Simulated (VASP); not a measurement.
Runs of VASP 6.6.1 on Al. The structure is that of space group P6/mmm (No. 191), or close to it. The cells are those of the table. This isn't the form of Al at room conditions, which is fcc.

```csv
cell,gap on the mesh (eV),pressure (GPa)
"a = 4.521, b = 4.521, c = 2.741 Å, angles 90.0, 90.0, 120.0°, 2 atoms",none,0.7
"a = 4.400, b = 4.400, c = 2.667 Å, angles 90.0, 90.0, 120.0°, 2 atoms",none,(a)
"a = 4.551, b = 4.551, c = 2.758 Å, angles 90.0, 90.0, 120.0°, 2 atoms",none,-0.2
"a = 4.580, b = 4.580, c = 2.776 Å, angles 90.0, 90.0, 120.0°, 2 atoms",none,-1.0
```

Alike in all rows: task single point; level PBE; potentials or basis VASP PAW PBE potentials, release 64 (Al); no spin polarisation; k mesh 7 × 7 × 10; cutoff (eV) 500; smearing fermi-dirac 0.05 eV.

Question: Fill in the values left out.

Answer: (a) 5.2.

Caveats: the cell stands under pressure (at least some runs).

A gap of «none» marks levels without a gap at the run's occupations.

Timing: 4 timed runs behind this (PBE single point; inputs of 2 atoms) took 9 to 21 s of wall time each, on one MPI rank of Intel Xeon (Emerald Rapids) or Intel Xeon 8481C. Launch command: `mpirun -np 1 vasp_std > vasp.out`. The hosts were shared with other jobs.
